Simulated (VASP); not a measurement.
# Ga3Bi2N3 (I4/mmm) in VASP: single point with PBE

Aim: the single point of Ga3Bi2N3 with PBE.

Everything below comes from runs of VASP 6.6.1. Logs are shortened: lines on timing, memory, paths and dates and some standing lists are left out, and cuts for length are marked.

## (1) The cell of the first run

The structure is tetragonal, space group I4/mmm (No. 139). The conventional cell has a = 4.942 Å, b = 4.942 Å, c = 11.237 Å, α = 90.00°, β = 90.00°, γ = 90.00°. Within 3.3 Å of Ga (site symmetry mmm) lie 2 Ga at 2.47 Å and 6 N at 2.47 to 3.26 Å and 2 Bi at 2.81 Å. Within 2.8 Å of Ga (site symmetry 4/mmm) lie 2 N at 2.13 Å and 4 Ga at 2.47 Å. Bi (site symmetry -4m2) has 4 N at 2.56 Å and 2 Ga at 2.81 Å and 4 Bi at 3.49 Å within 3.5 Å. N (site symmetry 4mm) has 1 Ga at 2.13 Å and 4 Bi at 2.56 Å within 2.8 Å. Within 3.3 Å of N (site symmetry 4/mmm) lie 4 Ga at 2.47 Å.

The cell was generated, and may not be a known phase.

## (2) Single point, PBE

INCAR reads:

```
SYSTEM = Ga3Bi2N3
PREC = Accurate
ENCUT = 600
EDIFF = 1E-6
ISMEAR = 0
SIGMA = 0.15
LREAL = .False.
LASPH = .True.
NELM = 120
ALGO = Normal
ISIF = 2
LWAVE = .False.
LCHARG = .True.
GGA = PE
LELF = .True.
LVHAR = .True.
NBANDS = 52
GGA_COMPAT = .False.
```

KPOINTS reads:

```
Automatic mesh
0
Gamma
  3 3 3
  0 0 0
```

POSCAR reads:

```
Ga3Bi2N3
1.0
   -2.4707553928      2.4707553928      5.6187399991
    2.4707553928     -2.4707553928      5.6187399991
    2.4707553928      2.4707553928     -5.6187399991
Ga Bi N
3 2 3
Direct
    0.5000000000      0.0000000000      0.5000000000
    0.0000000000      0.5000000000      0.5000000000
    0.0000000000      0.0000000000      0.0000000000
    0.7500000000      0.2500000000      0.5000000000
    0.2500000000      0.7500000000      0.5000000000
    0.1892647718      0.1892647718      0.0000000000
    0.8107352282      0.8107352282      0.0000000000
    0.5000000000      0.5000000000      0.0000000000
```

Potentials or basis: VASP PAW PBE potentials, release 64 (Ga_d, Bi_d, N).

Launch:

```console
cat potpaw_PBE.64/Ga_d/POTCAR potpaw_PBE.64/Bi_d/POTCAR potpaw_PBE.64/N/POTCAR > POTCAR
mpirun -np 1 vasp_std > vasp.out
```

OUTCAR:

```text
SYSTEM = Ga3Bi2N3
   PREC = Accurate
   ENCUT = 600
   EDIFF = 1E-6
   ISMEAR = 0
   LREAL = .False.
   LASPH = .True.
   NELM = 120
   ISIF = 2
   GGA = PE

 ion  position               nearest neighbor table
   1  0.500  0.000  0.500-   3 2.47   3 2.47   5 2.81   4 2.81
   2  0.000  0.500  0.500-   3 2.47   3 2.47   5 2.81   4 2.81
   3  0.000  0.000  0.000-   6 2.13   7 2.13   1 2.47   2 2.47   2 2.47   1 2.47
   4  0.750  0.250  0.500-   7 2.56   6 2.56   7 2.56   6 2.56   2 2.81   1 2.81   5 3.49   5 3.49
                             5 3.49   5 3.49
   5  0.250  0.750  0.500-   7 2.56   6 2.56   7 2.56   6 2.56   2 2.81   1 2.81   4 3.49   4 3.49
                             4 3.49   4 3.49
   6  0.189  0.189  0.000-   3 2.13   5 2.56   4 2.56   4 2.56   5 2.56
   7  0.811  0.811  0.000-   3 2.13   4 2.56   5 2.56   4 2.56   5 2.56
   8  0.500  0.500  0.000-

  LATTYP: Found a body centered tetragonal cell.
 ALAT       =     4.9415107856
 C/A-ratio  =     2.2740980412

  Lattice vectors:

 A1 = (  -2.4707553928,   2.4707553928,   5.6187399991)
 A2 = (   2.4707553928,  -2.4707553928,   5.6187399991)
 A3 = (   2.4707553928,   2.4707553928,  -5.6187399991)

Analysis of symmetry for initial positions (statically):
=====================================================================
 Subroutine PRICEL returns:
 Original cell was already a primitive cell.

 Routine SETGRP: Setting up the symmetry group for a
 body centered tetragonal supercell.

 Subroutine GETGRP returns: Found 16 space group operations
 (whereof 16 operations were pure point group operations)
 out of a pool of 16 trial point group operations.

The static configuration has the point symmetry D_4h.

Analysis of symmetry for dynamics (positions and initial velocities):
=====================================================================
 Subroutine PRICEL returns:
 Original cell was already a primitive cell.

 Routine SETGRP: Setting up the symmetry group for a
 body centered tetragonal supercell.

 Subroutine GETGRP returns: Found 16 space group operations
 (whereof 16 operations were pure point group operations)
 out of a pool of 16 trial point group operations.

The dynamic configuration has the point symmetry D_4h.

 Subroutine INISYM returns: Found 16 space group operations
 (whereof 16 operations are pure point group operations),
 and found     1 'primitive' translations

----------------------------------------------------------------------------------------

                                     Primitive cell

  volume of cell :     137.2014

  direct lattice vectors                    reciprocal lattice vectors
    -2.470755393  2.470755393  5.618739999     0.000000000  0.202367260  0.088987923
     2.470755393 -2.470755393  5.618739999     0.202367260  0.000000000  0.088987923
     2.470755393  2.470755393 -5.618739999     0.202367260  0.202367260  0.000000000

  length of vectors
     6.616608164  6.616608164  6.616608164     0.221068674  0.221068674  0.286190524

  position of ions in fractional coordinates (direct lattice)
     0.500000000  0.000000000  0.500000000
     0.000000000  0.500000000  0.500000000
     0.000000000  0.000000000  0.000000000
     0.750000000  0.250000000  0.500000000
     0.250000000  0.750000000  0.500000000
     0.189264772  0.189264772  0.000000000
     0.810735228  0.810735228  0.000000000
     0.500000000  0.500000000  0.000000000

  ion indices of the primitive-cell ions
   primitive index   ion index
                 1           1
                 2           2
                 3           3
                 4           4
                 5           5
                 6           6
                 7           7
                 8           8

----------------------------------------------------------------------------------------

 KPOINTS: Automatic mesh

Automatic generation of k-mesh.
 Grid dimensions read from file:
 generate k-points for:    3    3    3

 Generating k-lattice:

  Cartesian coordinates                     Fractional coordinates (reciprocal lattice)
     0.000000000  0.067455753  0.029662641     0.333333333  0.000000000  0.000000000
     0.067455753  0.000000000  0.029662641     0.000000000  0.333333333  0.000000000
     0.067455753  0.067455753  0.000000000     0.000000000  0.000000000  0.333333333

  Length of vectors
     0.073689558  0.073689558  0.095396841

  Shift w.r.t. Gamma in fractional coordinates (k-lattice)
     0.000000000  0.000000000  0.000000000

 Subroutine IBZKPT returns following result:
 ===========================================

 Found      6 irreducible k-points:

 Following reciprocal coordinates:
            Coordinates               Weight
  0.000000  0.000000  0.000000      1.000000
  0.333333 -0.000000  0.000000      8.000000
  0.333333  0.333333  0.000000      8.000000
 -0.333333  0.333333  0.000000      4.000000
 -0.333333  0.333333  0.333333      4.000000
 -0.333333 -0.333333  0.333333      2.000000
   k-points           NKPTS =      6   k-points in BZ     NKDIM =      6   number of bands    NBANDS=     52
   number of dos      NEDOS =    301   number of ions     NIONS =      8
   total plane-waves  NPLWV = 157464
   dimension x,y,z NGX =    54 NGY =   54 NGZ =   54
   dimension x,y,z NGXF=   108 NGYF=  108 NGZF=  108
   ions per type =               3   2   3
   NGX,Y,Z   is equivalent  to a cutoff of  13.57, 13.57, 13.57 a.u.
   NGXF,Y,Z  is equivalent  to a cutoff of  27.14, 27.14, 27.14 a.u.
 SYSTEM =  Ga3Bi2N3
   PREC   = accura    normal or accurate (medium, high low for compatibility)
   ISTART =      0    job   : 0-new  1-cont  2-samecut
   ICHARG =      2    charge: 1-file 2-atom 10-const
   ISPIN  =      1    spin polarized calculation?
   LNONCOLLINEAR =      F non collinear calculations
   LSORBIT =      F    spin-orbit coupling
   LASPH  =      T    aspherical Exc in radial PAW
   ENCUT  =  600.0 eV  44.10 Ry    6.64 a.u.  13.22 13.22 13.22*2*pi/ulx,y,z
   NELM   =    120;   NELMIN=  2; NELMDL= -5     # of ELM steps
   EDIFF  = 0.1E-05   stopping-criterion for ELM
   LREAL  =      F    real-space projection
   EDIFFG = 0.1E-04   stopping-criterion for IOM
   NSW    =      0    number of steps for IOM
   IBRION =     -1    ionic relax: 0-MD 1-quasi-New 2-CG
   NFREE  =      0    steps in history (QN), initial steepest desc. (CG)
   ISIF   =      2    stress and relaxation
   ISYM   =      2    0-nonsym 1-usesym 2-fastsym
   POTIM  = 0.5000    time-step for ionic-motion
   TEBEG  =    0.0;   TEEND  =   0.0 temperature during run
   PSTRESS=    0.0 pullay stress
   NELECT =      84.0000    total number of electrons
   NUPDOWN=      -1.0000    fix difference up-down
   EMIN   =  10.00;   EMAX   =-10.00  energy-range for DOS
   EFERMI =   0.00;   METHOD = LEGACY
   ISMEAR =     0;   SIGMA  =   0.15  broadening in eV -4-tet -1-fermi 0-gaus
   EFERMI_NEDOS =   21; number of points for ismear=-14 and -15
   IALGO  =     38    algorithm
   IMIX   =      4    mixing-type and parameters
     AMIX     =   0.40;   BMIX     =  1.00
     AMIX_MAG =   1.60;   BMIX_MAG =  1.00
  volume/ion in A,a.u.               =      17.15       115.74
  Fermi-wavevector in a.u.,A,eV,Ry     =   1.390108  2.626923 26.291890  1.932399
  Thomas-Fermi vector in A             =   2.514074
   LORBIT       =      0    0 simple, 1 ext, 2 COOP (PROOUT), +10 PAW based schemes
   GGA     = PE    functional components
   LHFCALC =     F    Hartree Fock is set to
   AEXX    =    0.0000 exact exchange contribution
   IVDW    =     0    specifies the selected vdW correction
   LEPSILON=     F    determine dielectric tensor
   LRPA    =     F    only Hartree local field effects (RPA)
 non-spin polarized calculation
 Gauss-broadening in eV      SIGMA  =   0.15
  energy-cutoff  :      600.00
  volume of cell :      137.20
 maximum number of plane-waves:      4598
 NGX is ok and might be reduce to    54

 number of electron      83.9999986 magnetization

 Free energy of the ion-electron system (eV)
  ---------------------------------------------------
  ext. energy  EPLUGINS =         0.00000000
  ---------------------------------------------------
  free energy    TOTEN  =       -33.64128329 eV

  energy without entropy =      -33.56892306  energy(sigma->0) =      -33.60510318

 E-fermi :   6.1425     XC(G=0): -10.9005

 val. band max:        6.1272008996   @ k =  -0.3333   0.3333   0.3333
 cond. band min:       6.1665176870   @ k =   0.3333  -0.0000   0.0000
 fundamental gap:      0.0393167875
 Fermi energy:         6.1424735492

 k-point     1 :       0.0000    0.0000    0.0000
  band No.  band energies     occupation
      1     -16.7720      2.00000
      2     -16.7330      2.00000
      3     -16.7134      2.00000
      4     -16.6453      2.00000
      5     -16.6453      2.00000
      6     -16.6105      2.00000
[... 44 lines left out ...]
     51      11.1366      0.00000
     52      12.2287      0.00000

 k-point     2 :       0.3333   -0.0000    0.0000
  band No.  band energies     occupation
      1     -16.7196      2.00000
      2     -16.6891      2.00000
      3     -16.6855      2.00000
      4     -16.6384      2.00000
      5     -16.6349      2.00000
      6     -16.6331      2.00000
[... 44 lines left out ...]
     51      12.3147      0.00000
     52      12.7347      0.00000

 k-point     3 :       0.3333    0.3333    0.0000
  band No.  band energies     occupation
      1     -16.7290      2.00000
      2     -16.6898      2.00000
      3     -16.6635      2.00000
      4     -16.6548      2.00000
      5     -16.6400      2.00000
      6     -16.6308      2.00000
[... 44 lines left out ...]
     51      10.7998      0.00000
     52      12.9232      0.00000

 k-point     4 :      -0.3333    0.3333    0.0000
  band No.  band energies     occupation
      1     -16.7310      2.00000
      2     -16.6869      2.00000
      3     -16.6633      2.00000
      4     -16.6548      2.00000
      5     -16.6402      2.00000
      6     -16.6347      2.00000
[... 44 lines left out ...]
     51      10.9177      0.00000
     52      11.9966      0.00000

 k-point     5 :      -0.3333    0.3333    0.3333
  band No.  band energies     occupation
      1     -16.7196      2.00000
      2     -16.6894      2.00000
      3     -16.6798      2.00000
      4     -16.6392      2.00000
      5     -16.6385      2.00000
      6     -16.6352      2.00000
[... 44 lines left out ...]
     51      11.5715      0.00000
     52      13.1197      0.00000

 k-point     6 :      -0.3333   -0.3333    0.3333
  band No.  band energies     occupation
      1     -16.7720      2.00000
      2     -16.7334      2.00000
      3     -16.7076      2.00000
      4     -16.6457      2.00000
      5     -16.6457      2.00000
      6     -16.6167      2.00000
[... 44 lines left out ...]
     51      12.1591      0.00000
     52      12.6552      0.00000

------------------------ aborting loop because EDIFF is reached ----------------------------------------

  FORCE on cell =-STRESS in cart. coord.  units (eV):
  Direction    XX          YY          ZZ          XY          YZ          ZX
  --------------------------------------------------------------------------------------
  -------------------------------------------------------------------------------------
  Total       -0.1111153     -0.1111153      0.5015268      0.0000000     -0.0000000      0.0000000
  in kB       -1.2975559     -1.2975559      5.8566093      0.0000000     -0.0000000      0.0000000
  external PRESSURE =       1.0871658 kB  Pullay stress =       0.0000000 kB

 VOLUME and BASIS-vectors are now :
 -----------------------------------------------------------------------------
  energy-cutoff  :      600.00
  volume of cell :      137.20
      direct lattice vectors                 reciprocal lattice vectors
    -2.470755393  2.470755393  5.618739999     0.000000000  0.202367260  0.088987923
     2.470755393 -2.470755393  5.618739999     0.202367260  0.000000000  0.088987923
     2.470755393  2.470755393 -5.618739999     0.202367260  0.202367260  0.000000000

 POSITION                                       TOTAL-FORCE (eV/Angst)
 -----------------------------------------------------------------------------------
      0.00000      2.47076      0.00000         0.000000      0.000000     -0.000000
      2.47076      0.00000      0.00000         0.000000      0.000000      0.000000
      0.00000      0.00000      0.00000         0.000000      0.000000      0.000000
      0.00000      2.47076      2.80937         0.000000      0.000000      0.000000
      2.47076      0.00000      2.80937         0.000000      0.000000     -0.000000
      0.00000      0.00000      2.12686         0.000000      0.000000      0.067702
      0.00000      0.00000      9.11062        -0.000000     -0.000000     -0.067702
      0.00000      0.00000      5.61874         0.000000      0.000000      0.000000
 -----------------------------------------------------------------------------------
    total drift:                                0.000000      0.000000      0.000000

  FREE ENERGIE OF THE ION-ELECTRON SYSTEM (eV)
  ---------------------------------------------------
  free  energy   TOTEN  =       -33.6412832942 eV

  energy  without entropy=      -33.5689230619  energy(sigma->0) =      -33.60510318
```

Run time: 2.8 min. Hardware: 1 thread of Intel Xeon 8481C, shared host; peak memory 0.41 GiB.

Results:

```yaml
Free_energy: -33.6413 eV
Pressure: 0.1 GPa
Largest_force: 0.068 eV/Å
Band_gap_on_the_k_mesh: zero (bands 42 and 43 overlap by 0.42 eV)
```

Forces in eV/Å, atoms in the order of the input:
```
Ga   0.000  0.000  0.000
Ga   0.000  0.000  0.000
Ga   0.000  0.000  0.000
Bi   0.000  0.000  0.000
Bi   0.000  0.000  0.000
N    0.000  0.000  0.068
N    0.000  0.000 -0.068
N    0.000  0.000  0.000
```

Caveat: the k points lie up to 0.46 Å⁻¹ apart; spin-orbit coupling is left out, which moves the levels of the heavy elements.

The gap in the log of VASP goes by the Fermi energy; the results here count the filled bands.